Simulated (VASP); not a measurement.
# MoSeS (m.bso) in VASP: single point with PBEsol

Aim: the single point of MoSeS (m.bso) with PBEsol.

Program: VASP 6.6.1. These are calculated values, not measurements. Logs are shortened: lines on timing, memory, paths and dates and some standing lists are left out, and cuts for length are marked.

### Step 1. The cell of the first run

The cell holds a slab with vacuum, 3 atoms: a = 3.218 Å, b = 3.218 Å, c = 24.760 Å, α = 90.00°, β = 90.00°, γ = 120.00°.

### Step 2. Single point, PBEsol, non-collinear spin, zero start, spin-orbit coupling

INCAR reads:

```
PREC     = Accurate       # precision mode
ENCUT    = 520            # plane-wave cutoff, eV
EDIFF    = 1E-7           # SCF threshold, eV
ISMEAR   = 0              # smearing method
SIGMA    = 0.04           # smearing width, eV
LREAL    = False          # projectors in reciprocal space
LASPH    = True           # aspherical terms in the spheres
NELM     = 150            # most SCF steps
ALGO     = Normal         # electronic algorithm
ISIF     = 2              # what is computed and relaxed
LWAVE    = False          # write WAVECAR
LCHARG   = True           # write CHGCAR
LNONCOLLINEAR= True           # non-collinear magnetism
MAGMOM   = 0 0 0 0 0 0 0 0 0 # initial moments
LORBIT   = 11             # projections on sites
LSORBIT  = True           # spin-orbit coupling
GGA_COMPAT= False        
LORBMOM  = True         
LMAXMIX  = 4              # l up to which the mixer works
LDIPOL   = True         
IDIPOL   = 3            
DIPOL    = 0.5 0.5 0.625
GGA      = PS             # functional
LVHAR    = True         
LVACPOTAV= True         
NBANDS   = 39             # bands
```

KPOINTS reads:

```
regular mesh
0
Gamma
  12 12 1
```

POSCAR reads:

```
MoSeS
1.0
    3.2176710955      0.0000000000      0.0000000000
   -1.6088355478      2.7865849097      0.0000000000
    0.0000000000      0.0000000000     24.7600000000
S Mo Se
1 1 1
Direct
    0.3333333333      0.6666666667      0.5616743389
    0.6666666667      0.3333333333      0.6229610194
    0.3333333333      0.6666666667      0.6911424796
```

Potentials or basis: VASP PAW PBE potentials, release 64 (S, Mo_sv, Se).

Started as:

```bash
$ cat potpaw_PBE.64/S/POTCAR potpaw_PBE.64/Mo_sv/POTCAR potpaw_PBE.64/Se/POTCAR > POTCAR
$ mpirun -np 1 vasp_ncl > vasp.out
```

OUTCAR:

```text
PREC = Accurate
   ENCUT = 520
   EDIFF = 1E-7
   ISMEAR = 0
   LREAL = False
   LASPH = True
   NELM = 150
   ISIF = 2
   LNONCOLLINEAR = True
   LORBIT = 11
   LSORBIT = True
   GGA = PS

 ion  position               nearest neighbor table
   1  0.333  0.667  0.562-   2 2.40   2 2.40   2 2.40
   2  0.667  0.333  0.623-   1 2.40   1 2.40   1 2.40   3 2.51   3 2.51   3 2.51
   3  0.333  0.667  0.691-   2 2.51   2 2.51   2 2.51

  LATTYP: Found a hexagonal cell.
 ALAT       =     3.2176710955
 C/A-ratio  =     7.6950065016

  Lattice vectors:

 A1 = (   3.2176710955,   0.0000000000,   0.0000000000)
 A2 = (  -1.6088355478,   2.7865849097,   0.0000000000)
 A3 = (   0.0000000000,   0.0000000000,  24.7600000000)

Analysis of symmetry for initial positions (statically):
=====================================================================
 Subroutine PRICEL returns:
 Original cell was already a primitive cell.

 Routine SETGRP: Setting up the symmetry group for a
 hexagonal supercell.

 Subroutine GETGRP returns: Found  6 space group operations
 (whereof  6 operations were pure point group operations)
 out of a pool of 24 trial point group operations.

The static configuration has the point symmetry C_3v.

Analysis of symmetry for dynamics (positions and initial velocities):
=====================================================================
 Subroutine PRICEL returns:
 Original cell was already a primitive cell.

 Routine SETGRP: Setting up the symmetry group for a
 hexagonal supercell.

 Subroutine GETGRP returns: Found  6 space group operations
 (whereof  6 operations were pure point group operations)
 out of a pool of 24 trial point group operations.

The dynamic configuration has the point symmetry C_3v.

Analysis of structural, dynamic, and magnetic symmetry:
=====================================================================
 Subroutine PRICEL returns:
 Original cell was already a primitive cell.

 Routine SETGRP: Setting up the symmetry group for a
 hexagonal supercell.

 Subroutine GETGRP returns: Found  6 space group operations
 (whereof  6 operations were pure point group operations)
 out of a pool of 24 trial point group operations.

The overall configuration has the point symmetry C_3v.

 Subroutine INISYM returns: Found  6 space group operations
 (whereof  6 operations are pure point group operations),
 and found     1 'primitive' translations

----------------------------------------------------------------------------------------

                                     Primitive cell

  volume of cell :     222.0059

  direct lattice vectors                    reciprocal lattice vectors
     3.217671096  0.000000000  0.000000000     0.310783784  0.179431102  0.000000000
    -1.608835548  2.786584910  0.000000000     0.000000000  0.358862203  0.000000000
     0.000000000  0.000000000 24.760000000     0.000000000  0.000000000  0.040387722

  length of vectors
     3.217671096  3.217671096 24.760000000     0.358862203  0.358862203  0.040387722

  position of ions in fractional coordinates (direct lattice)
     0.333333333  0.666666667  0.561674339
     0.666666667  0.333333333  0.622961019
     0.333333333  0.666666667  0.691142480

  ion indices of the primitive-cell ions
   primitive index   ion index
                 1           1
                 2           2
                 3           3

----------------------------------------------------------------------------------------

 KPOINTS: regular mesh

Automatic generation of k-mesh.
 Grid dimensions read from file:
 generate k-points for:   12   12    1

 Generating k-lattice:

  Cartesian coordinates                     Fractional coordinates (reciprocal lattice)
     0.025898649  0.014952592  0.000000000     0.083333333  0.000000000  0.000000000
[... 103 lines left out ...]

 number of electron      26.0000000 magnetization       0.0000000     -0.0000000     -0.0000000

 dipolmoment           0.000000      0.000000     -0.034809 electrons x Angstroem

 Free energy of the ion-electron system (eV)
  ---------------------------------------------------
  ext. energy  EPLUGINS =         0.00000000
  ---------------------------------------------------
  free energy    TOTEN  =       -22.59954030 eV

  energy without entropy =      -22.59954030  energy(sigma->0) =      -22.59954030

 E-fermi :  -2.2270     XC(G=0):  -3.1789

 val. band max:       -2.5339628081   @ k =   0.3333   0.3333   0.0000
 cond. band min:      -0.9803789095   @ k =   0.3333   0.3333   0.0000
 fundamental gap:      1.5535838985
 Fermi energy:        -2.2270293979

 k-point     1 :       0.0000    0.0000    0.0000
  band No.  band energies     occupation
      1     -63.2832      1.00000
      2     -63.2832      1.00000
      3     -38.9772      1.00000
      4     -38.9772      1.00000
      5     -36.6250      1.00000
      6     -36.6250      1.00000
[... 973 lines left out ...]
     37       5.2176      0.00000
     38       5.2221      0.00000

 [... further k-points ...]

 [bands above 38 left out]

------------------------ aborting loop because EDIFF is reached ----------------------------------------

  FORCE on cell =-STRESS in cart. coord.  units (eV):
  Direction    XX          YY          ZZ          XY          YZ          ZX
  --------------------------------------------------------------------------------------
  -------------------------------------------------------------------------------------
  Total       -0.2706469     -0.2706469      0.2534629      0.0000000      0.0000000      0.0000000
  in kB       -1.9532103     -1.9532103      1.8291966      0.0000000      0.0000000      0.0000000
  external PRESSURE =      -0.6924080 kB  Pullay stress =       0.0000000 kB

 VOLUME and BASIS-vectors are now :
 -----------------------------------------------------------------------------
  energy-cutoff  :      520.00
  volume of cell :      222.01
      direct lattice vectors                 reciprocal lattice vectors
     3.217671096  0.000000000  0.000000000     0.310783784  0.179431102  0.000000000
    -1.608835548  2.786584910  0.000000000     0.000000000  0.358862203  0.000000000
     0.000000000  0.000000000 24.760000000     0.000000000  0.000000000  0.040387722

 POSITION                                       TOTAL-FORCE (eV/Angst)
 -----------------------------------------------------------------------------------
     -0.00000      1.85772     13.90706         0.000000     -0.000000     -0.047658
      1.60884      0.92886     15.42451        -0.000000      0.000000     -0.069353
     -0.00000      1.85772     17.11269        -0.000000     -0.000000      0.117011
 -----------------------------------------------------------------------------------
    total drift:                               -0.000000      0.000000      0.000173

  FREE ENERGIE OF THE ION-ELECTRON SYSTEM (eV)
  ---------------------------------------------------
  free  energy   TOTEN  =       -22.5995403021 eV

  energy  without entropy=      -22.5995403021  energy(sigma->0) =      -22.59954030

 vacuum level on the upper side and lower side of the slab         2.725         3.427

 orbital moment (x)

 # of ion     p       d       tot
 ----------------------------------------
  1         0.000   0.000   0.000
  2        -0.000   0.000   0.000
  3         0.000   0.000   0.000
 ----------------------------------------
            0.000   0.000   0.000

 orbital moment (y)

 # of ion     p       d       tot
 ----------------------------------------
  1        -0.000   0.000  -0.000
  2        -0.000   0.000   0.000
  3         0.000  -0.000   0.000
 ----------------------------------------
           -0.000   0.000  -0.000

 orbital moment (z)

 # of ion     p       d       tot
 ----------------------------------------
  1         0.000   0.000   0.000
  2         0.000  -0.000  -0.000
  3         0.000   0.000   0.000
 ----------------------------------------
            0.000  -0.000  -0.000

 Spin-Orbit-Coupling matrix elements

 Ion:    1  E_soc:     -0.0022257
 l=   1
     0.0000000    -0.0003624    -0.0003881
    -0.0003624     0.0000000    -0.0003624
    -0.0003881    -0.0003624     0.0000000
 l=   2
     0.0000000     0.0000000     0.0000000     0.0000000     0.0000000
     0.0000000     0.0000000     0.0000000     0.0000000     0.0000000
     0.0000000     0.0000000     0.0000000     0.0000000     0.0000000
     0.0000000     0.0000000     0.0000000     0.0000000     0.0000000
     0.0000000     0.0000000     0.0000000     0.0000000     0.0000000
 l=   3
     0.0000000     0.0000000     0.0000000     0.0000000     0.0000000     0.0000000     0.0000000
     0.0000000     0.0000000     0.0000000     0.0000000     0.0000000     0.0000000     0.0000000
     0.0000000     0.0000000     0.0000000     0.0000000     0.0000000     0.0000000     0.0000000
     0.0000000     0.0000000     0.0000000     0.0000000     0.0000000     0.0000000     0.0000000
[... 29 lines left out ...]
 l=   2
     0.0000000     0.0000007     0.0000000     0.0000007    -0.0000062
     0.0000007     0.0000000    -0.0000008     0.0000080     0.0000007
     0.0000000    -0.0000008     0.0000000    -0.0000008     0.0000000
     0.0000007     0.0000080    -0.0000008     0.0000000     0.0000007
    -0.0000062     0.0000007     0.0000000     0.0000007     0.0000000
 l=   3
     0.0000000     0.0000000     0.0000000     0.0000000     0.0000000     0.0000000     0.0000000
     0.0000000     0.0000000     0.0000000     0.0000000     0.0000000     0.0000000     0.0000000
     0.0000000     0.0000000     0.0000000     0.0000000     0.0000000     0.0000000     0.0000000
     0.0000000     0.0000000     0.0000000     0.0000000     0.0000000     0.0000000     0.0000000
     0.0000000     0.0000000     0.0000000     0.0000000     0.0000000     0.0000000     0.0000000
     0.0000000     0.0000000     0.0000000     0.0000000     0.0000000     0.0000000     0.0000000
     0.0000000     0.0000000     0.0000000     0.0000000     0.0000000     0.0000000     0.0000000

 total charge

# of ion       s       p       d       tot
------------------------------------------
    1        1.354   2.325   0.000   3.679
    2        2.289   6.211   3.980  12.480
    3        1.480   2.336   0.067   3.884
--------------------------------------------------
tot          5.123  10.873   4.047  20.043

 magnetization (x)

# of ion       s       p       d       tot
------------------------------------------
    1       -0.000   0.000   0.000  -0.000
    2        0.000   0.000   0.000   0.000
    3        0.000  -0.000  -0.000  -0.000
--------------------------------------------------
tot         -0.000  -0.000   0.000  -0.000

 magnetization (y)

# of ion       s       p       d       tot
------------------------------------------
    1        0.000   0.000   0.000   0.000
    2        0.000  -0.000   0.000  -0.000
    3        0.000   0.000   0.000   0.000
--------------------------------------------------
tot          0.000   0.000   0.000   0.000

 magnetization (z)

# of ion       s       p       d       tot
------------------------------------------
    1        0.000   0.000   0.000   0.000
    2        0.000   0.000   0.000   0.000
    3        0.000   0.000   0.000   0.000
--------------------------------------------------
tot          0.000   0.000   0.000   0.000
```

Run time: 14 min. Hardware: 1 thread of Intel Xeon Platinum 8375C at 2.90GHz (Ice Lake), shared host; peak memory 1 GiB.

What came out:

```yaml
Free_energy: -22.5995 eV
Largest_force: 0.117 eV/Å
Net_moment: 0.00 μB per cell
Valence_electrons_inside_the_program's_atomic_spheres: S 3.68; Mo 12.48; Se 3.88
```

Forces on the atoms (eV/Å):
```
S    0.000  0.000 -0.048
Mo   0.000  0.000 -0.069
Se   0.000  0.000  0.117
```

Moments on the atoms (μB; x, y, z):
```
S   0.00 0.00 0.00
Mo  0.00 0.00 0.00
Se  0.00 0.00 0.00
```

Caveat: the PAW data sets were made with another functional, which shifts forces and pressure a little.
